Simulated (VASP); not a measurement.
# Ti3H (Pm-3m) in VASP: single point with PBE

Aim: the single point of Ti3H with PBE.

Everything below comes from runs of VASP 6.6.1. Logs are shortened: lines on timing, memory, paths and dates and some standing lists are left out, and cuts for length are marked.

## Step 1: The cell of the first run

The structure is cubic, space group Pm-3m (No. 221). Conventional cell: a = 3.975 Å, b = 3.975 Å, c = 3.975 Å, α = 90.00°, β = 90.00°, γ = 90.00°. Ti (site symmetry 4/mmm) has 2 H at 1.99 Å within 2.6 Å. H (site symmetry m-3m) has 6 Ti at 1.99 Å within 2.6 Å.

## Step 2: Single point, PBE

POSCAR

```
Ti3H
1.0
    3.9752377532      0.0000000000      0.0000000000
    0.0000000000      3.9752377532      0.0000000000
    0.0000000000      0.0000000000      3.9752377532
Ti H
3 1
Direct
    0.0000000000      0.5000000000      0.5000000000
    0.5000000000      0.0000000000      0.5000000000
    0.5000000000      0.5000000000      0.0000000000
    0.5000000000      0.5000000000      0.5000000000
```

INCAR.step1

```
SYSTEM = Ti3H
ALGO     = Normal         ! electronic algorithm
EDIFF    = 1E-7           ! SCF threshold, eV
ENCUT    = 520            ! plane-wave cutoff, eV
GGA      = PE             ! functional
ISIF     = 2              ! what is computed and relaxed
ISMEAR   = 0              ! smearing method
LASPH    = .TRUE.         ! aspherical terms in the spheres
LCHARG   = .TRUE.         ! write CHGCAR
LMAXMIX  = 4              ! l up to which the mixer works
LREAL    = .FALSE.        ! projectors in reciprocal space
LWAVE    = .FALSE.        ! write WAVECAR
NBANDS   = 26             ! bands
NELM     = 60             ! most SCF steps
PREC     = Accurate       ! precision mode
SIGMA    = 0.1            ! smearing width, eV
```

KPOINTS.step1

```
k-points
0
G
  12 12 12
  0 0 0
```

INCAR.step2

```
SYSTEM = Ti3H
ALGO     = Normal         ! electronic algorithm
EDIFF    = 1E-7           ! SCF threshold, eV
ENCUT    = 520            ! plane-wave cutoff, eV
GGA      = PE             ! functional
ICHARG   = 11             ! starting density
ISIF     = 2              ! what is computed and relaxed
ISMEAR   = -5             ! smearing method
LASPH    = .TRUE.         ! aspherical terms in the spheres
LCHARG   = .FALSE.        ! write CHGCAR
LMAXMIX  = 4              ! l up to which the mixer works
LORBIT   = 10             ! projections on sites
LREAL    = .FALSE.        ! projectors in reciprocal space
LWAVE    = .FALSE.        ! write WAVECAR
NEDOS    = 2001           ! points of the DOS
NELM     = 60             ! most SCF steps
PREC     = Accurate       ! precision mode
SIGMA    = 0.1            ! smearing width, eV
```

KPOINTS.step2

```
k-points
0
G
  18 18 18
  0 0 0
```

Potentials or basis: VASP PAW PBE potentials, release 64 (Ti_sv, H).

Launch:

```bash
$ cat potpaw_PBE.64/Ti_sv/POTCAR potpaw_PBE.64/H/POTCAR > POTCAR
$ cp INCAR.step1 INCAR
$ cp KPOINTS.step1 KPOINTS
$ mpirun -np 1 vasp_std > vasp.out
$ cp INCAR.step2 INCAR
$ cp KPOINTS.step2 KPOINTS
$ mpirun -np 1 vasp_std > vasp.out
```

OUTCAR:

```text
SYSTEM = Ti3H
   EDIFF = 1E-7
   ENCUT = 520
   GGA = PE
   ICHARG = 11
   ISIF = 2
   ISMEAR = -5
   LASPH = .TRUE.
   LORBIT = 10
   LREAL = .FALSE.
   NELM = 60
   PREC = Accurate

 ion  position               nearest neighbor table
   1  0.000  0.500  0.500-   2 2.81   3 2.81   3 2.81   2 2.81   2 2.81   3 2.81   3 2.81   2 2.81

   2  0.500  0.000  0.500-   1 2.81   3 2.81   3 2.81   1 2.81   3 2.81   3 2.81   1 2.81   1 2.81

   3  0.500  0.500  0.000-   1 2.81   2 2.81   1 2.81   2 2.81   2 2.81   2 2.81   1 2.81   1 2.81

   4  0.500  0.500  0.500-

  LATTYP: Found a simple cubic cell.
 ALAT       =     3.9752377532

  Lattice vectors:

 A1 = (   3.9752377532,   0.0000000000,   0.0000000000)
 A2 = (   0.0000000000,   3.9752377532,   0.0000000000)
 A3 = (   0.0000000000,   0.0000000000,   3.9752377532)

Analysis of symmetry for initial positions (statically):
=====================================================================
 Subroutine PRICEL returns:
 Original cell was already a primitive cell.

 Routine SETGRP: Setting up the symmetry group for a
 simple cubic supercell.

 Subroutine GETGRP returns: Found 48 space group operations
 (whereof 48 operations were pure point group operations)
 out of a pool of 48 trial point group operations.

The static configuration has the point symmetry O_h .

Analysis of symmetry for dynamics (positions and initial velocities):
=====================================================================
 Subroutine PRICEL returns:
 Original cell was already a primitive cell.

 Routine SETGRP: Setting up the symmetry group for a
 simple cubic supercell.

 Subroutine GETGRP returns: Found 48 space group operations
 (whereof 48 operations were pure point group operations)
 out of a pool of 48 trial point group operations.

The dynamic configuration has the point symmetry O_h .

 Subroutine INISYM returns: Found 48 space group operations
 (whereof 48 operations are pure point group operations),
 and found     1 'primitive' translations

----------------------------------------------------------------------------------------

                                     Primitive cell

  volume of cell :      62.8188

  direct lattice vectors                    reciprocal lattice vectors
     3.975237753  0.000000000  0.000000000     0.251557281  0.000000000  0.000000000
     0.000000000  3.975237753  0.000000000     0.000000000  0.251557281  0.000000000
     0.000000000  0.000000000  3.975237753     0.000000000  0.000000000  0.251557281

  length of vectors
     3.975237753  3.975237753  3.975237753     0.251557281  0.251557281  0.251557281

  position of ions in fractional coordinates (direct lattice)
     0.000000000  0.500000000  0.500000000
     0.500000000  0.000000000  0.500000000
     0.500000000  0.500000000  0.000000000
     0.500000000  0.500000000  0.500000000

  ion indices of the primitive-cell ions
   primitive index   ion index
                 1           1
                 2           2
                 3           3
                 4           4

----------------------------------------------------------------------------------------

 KPOINTS: k-points

Automatic generation of k-mesh.
 Grid dimensions read from file:
 generate k-points for:   18   18   18

 Generating k-lattice:

  Cartesian coordinates                     Fractional coordinates (reciprocal lattice)
     0.013975404  0.000000000  0.000000000     0.055555556  0.000000000  0.000000000
     0.000000000  0.013975404  0.000000000     0.000000000  0.055555556  0.000000000
     0.000000000  0.000000000  0.013975404     0.000000000  0.000000000  0.055555556

  Length of vectors
     0.013975404  0.013975404  0.013975404

  Shift w.r.t. Gamma in fractional coordinates (k-lattice)
     0.000000000  0.000000000  0.000000000

 TETIRR: Found   2900 inequivalent tetrahedra from    34992

 Subroutine IBZKPT returns following result:
 ===========================================

 Found    220 irreducible k-points:

 Following reciprocal coordinates:
            Coordinates               Weight
  0.000000  0.000000  0.000000      1.000000
  0.055556  0.000000  0.000000      6.000000
  0.111111  0.000000  0.000000      6.000000
  0.166667  0.000000  0.000000      6.000000
  0.222222  0.000000  0.000000      6.000000
  0.277778  0.000000  0.000000      6.000000
[... 16 lines left out ...]
  0.277778  0.111111  0.000000     24.000000
  0.333333  0.111111  0.000000     24.000000
 [... further k-points ...]
   k-points           NKPTS =    220   k-points in BZ     NKDIM =    220   number of bands    NBANDS=     22
   number of dos      NEDOS =   2001   number of ions     NIONS =      4
   total plane-waves  NPLWV =  27000
   dimension x,y,z NGX =    30 NGY =   30 NGZ =   30
   dimension x,y,z NGXF=    60 NGYF=   60 NGZF=   60
   ions per type =               3   1
   NGX,Y,Z   is equivalent  to a cutoff of  12.55, 12.55, 12.55 a.u.
   NGXF,Y,Z  is equivalent  to a cutoff of  25.09, 25.09, 25.09 a.u.
 SYSTEM =  Ti3H
   PREC   = accura    normal or accurate (medium, high low for compatibility)
   ISTART =      0    job   : 0-new  1-cont  2-samecut
   ICHARG =     11    charge: 1-file 2-atom 10-const
   ISPIN  =      1    spin polarized calculation?
   LNONCOLLINEAR =      F non collinear calculations
   LSORBIT =      F    spin-orbit coupling
   LASPH  =      T    aspherical Exc in radial PAW
   ENCUT  =  520.0 eV  38.22 Ry    6.18 a.u.   7.39  7.39  7.39*2*pi/ulx,y,z
   NELM   =     60;   NELMIN=  2; NELMDL=  0     # of ELM steps
   EDIFF  = 0.1E-06   stopping-criterion for ELM
   LREAL  =      F    real-space projection
   EDIFFG = 0.1E-05   stopping-criterion for IOM
   NSW    =      0    number of steps for IOM
   IBRION =     -1    ionic relax: 0-MD 1-quasi-New 2-CG
   NFREE  =      0    steps in history (QN), initial steepest desc. (CG)
   ISIF   =      2    stress and relaxation
   ISYM   =      2    0-nonsym 1-usesym 2-fastsym
   POTIM  = 0.5000    time-step for ionic-motion
   TEBEG  =    0.0;   TEEND  =   0.0 temperature during run
   PSTRESS=    0.0 pullay stress
   NELECT =      37.0000    total number of electrons
   NUPDOWN=      -1.0000    fix difference up-down
   EMIN   =  10.00;   EMAX   =-10.00  energy-range for DOS
   EFERMI =   0.00;   METHOD = LEGACY
   ISMEAR =    -5;   SIGMA  =   0.10  broadening in eV -4-tet -1-fermi 0-gaus
   EFERMI_NEDOS =   21; number of points for ismear=-14 and -15
   IALGO  =     38    algorithm
   IMIX   =      4    mixing-type and parameters
     AMIX     =   0.40;   BMIX     =  1.00
     AMIX_MAG =   1.60;   BMIX_MAG =  1.00
  volume/ion in A,a.u.               =      15.70       105.98
  Fermi-wavevector in a.u.,A,eV,Ry     =   1.372289  2.593250 25.622186  1.883178
  Thomas-Fermi vector in A             =   2.497910
   LORBIT       =     10    0 simple, 1 ext, 2 COOP (PROOUT), +10 PAW based schemes
   GGA     = PE    functional components
   LHFCALC =     F    Hartree Fock is set to
   AEXX    =    0.0000 exact exchange contribution
   IVDW    =     0    specifies the selected vdW correction
   LEPSILON=     F    determine dielectric tensor
   LRPA    =     F    only Hartree local field effects (RPA)
 non-spin polarized calculation
 Fermi weights with tetrahedron method with Bloechl corrections
  energy-cutoff  :      520.00
  volume of cell :       62.82
 maximum number of plane-waves:      1743
 NGX is ok and might be reduce to    30

 number of electron      36.9999991 magnetization

 Free energy of the ion-electron system (eV)
  ---------------------------------------------------
  ext. energy  EPLUGINS =         0.00000000
  ---------------------------------------------------
  free energy    TOTEN  =       -25.20752198 eV

  energy without entropy =      -25.20752198  energy(sigma->0) =      -25.20752198

 E-fermi :   6.5901     XC(G=0): -10.6357

 val. band max:        6.6058254295   @ k =   0.4444   0.4444   0.1667
 cond. band min:       6.5562194759   @ k =   0.3333   0.3333   0.2222
 fundamental gap:     -0.0496059535
 Fermi energy:         6.5901212049

 k-point     1 :       0.0000    0.0000    0.0000
  band No.  band energies     occupation
      1     -50.1874      2.00000
      2     -50.0029      2.00000
      3     -50.0029      2.00000
      4     -26.6794      2.00000
      5     -26.6794      2.00000
      6     -26.6794      2.00000
[... 14 lines left out ...]
     21       8.6939      0.00000
     22       8.6939      0.00000

 k-point     2 :       0.0556    0.0000    0.0000
  band No.  band energies     occupation
      1     -50.1861      2.00000
      2     -50.0042      2.00000
      3     -50.0029      2.00000
      4     -26.6768      2.00000
      5     -26.6768      2.00000
      6     -26.6755      2.00000
[... 14 lines left out ...]
     21       8.6603      0.00000
     22       8.6784      0.00000

 k-point     3 :       0.1111    0.0000    0.0000
  band No.  band energies     occupation
      1     -50.1824      2.00000
      2     -50.0078      2.00000
      3     -50.0029      2.00000
      4     -26.6689      2.00000
      5     -26.6689      2.00000
      6     -26.6639      2.00000
[... 14 lines left out ...]
     21       8.5565      0.00000
     22       8.6334      0.00000

 k-point     4 :       0.1667    0.0000    0.0000
  band No.  band energies     occupation
      1     -50.1765      2.00000
      2     -50.0137      2.00000
      3     -50.0028      2.00000
      4     -26.6563      2.00000
      5     -26.6563      2.00000
      6     -26.6448      2.00000
[... 14 lines left out ...]
     21       8.3783      0.00000
     22       8.5633      0.00000

 k-point     5 :       0.2222    0.0000    0.0000
  band No.  band energies     occupation
      1     -50.1685      2.00000
      2     -50.0217      2.00000
      3     -50.0027      2.00000
      4     -26.6399      2.00000
      5     -26.6399      2.00000
      6     -26.6184      2.00000
[... 417 lines left out ...]
 k-point    22 :       0.2222    0.1111    0.0000
  band No.  band energies     occupation
      1     -50.1640      2.00000
      2     -50.0225      2.00000
      3     -50.0062      2.00000
      4     -26.6639      2.00000
      5     -26.6289      2.00000
      6     -26.5763      2.00000
[... 14 lines left out ...]
     21       7.9923      0.00000
     22       8.2569      0.00000

 k-point    23 :       0.2778    0.1111    0.0000
  band No.  band energies     occupation
      1     -50.1546      2.00000
      2     -50.0317      2.00000
      3     -50.0062      2.00000
      4     -26.6484      2.00000
      5     -26.6095      2.00000
      6     -26.5441      2.00000
[... 14 lines left out ...]
     21       7.6354      0.00000
     22       8.0586      0.00000

 k-point    24 :       0.3333    0.1111    0.0000
  band No.  band energies     occupation
      1     -50.1443      2.00000
      2     -50.0419      2.00000
      3     -50.0061      2.00000
      4     -26.6289      2.00000
      5     -26.5892      2.00000
      6     -26.5110      2.00000
[... 14 lines left out ...]
     21       7.4057      0.00000
     22       7.8770      0.00000

 [... further k-points ...]

------------------------ aborting loop because EDIFF is reached ----------------------------------------

  FORCE on cell =-STRESS in cart. coord.  units (eV):
  Direction    XX          YY          ZZ          XY          YZ          ZX
  --------------------------------------------------------------------------------------
  -------------------------------------------------------------------------------------
  Total       -0.1397396     -0.1397396     -0.1397396     -0.0000000      0.0000000      0.0000000
  in kB       -3.5640248     -3.5640248     -3.5640248     -0.0000000      0.0000000      0.0000000
  external PRESSURE =      -3.5640248 kB  Pullay stress =       0.0000000 kB

 VOLUME and BASIS-vectors are now :
 -----------------------------------------------------------------------------
  energy-cutoff  :      520.00
  volume of cell :       62.82
      direct lattice vectors                 reciprocal lattice vectors
     3.975237753  0.000000000  0.000000000     0.251557281  0.000000000  0.000000000
     0.000000000  3.975237753  0.000000000     0.000000000  0.251557281  0.000000000
     0.000000000  0.000000000  3.975237753     0.000000000  0.000000000  0.251557281

 POSITION                                       TOTAL-FORCE (eV/Angst)
 -----------------------------------------------------------------------------------
      0.00000      1.98762      1.98762         0.000000      0.000000      0.000000
      1.98762      0.00000      1.98762         0.000000      0.000000      0.000000
      1.98762      1.98762      0.00000         0.000000      0.000000      0.000000
      1.98762      1.98762      1.98762         0.000000      0.000000      0.000000
 -----------------------------------------------------------------------------------
    total drift:                                0.000000      0.000000     -0.000000

  FREE ENERGIE OF THE ION-ELECTRON SYSTEM (eV)
  ---------------------------------------------------
  free  energy   TOTEN  =       -25.2075219820 eV

  energy  without entropy=      -25.2075219820  energy(sigma->0) =      -25.20752198

 total charge

# of ion       s       p       d       tot
------------------------------------------
    1        2.244   6.078   1.999  10.320
    2        2.244   6.078   1.999  10.320
    3        2.244   6.078   1.999  10.320
    4        0.573   0.027   0.000   0.600
--------------------------------------------------
tot          7.304  18.260   5.996  31.561
```

Run time: 3.2 min. Hardware: 1 thread of Intel Xeon 6975P-C (Granite Rapids), shared host; peak memory 0.35 GiB.

Results:

```
Valence electrons inside the program's atomic spheres : Ti 10.32; H 0.60
```
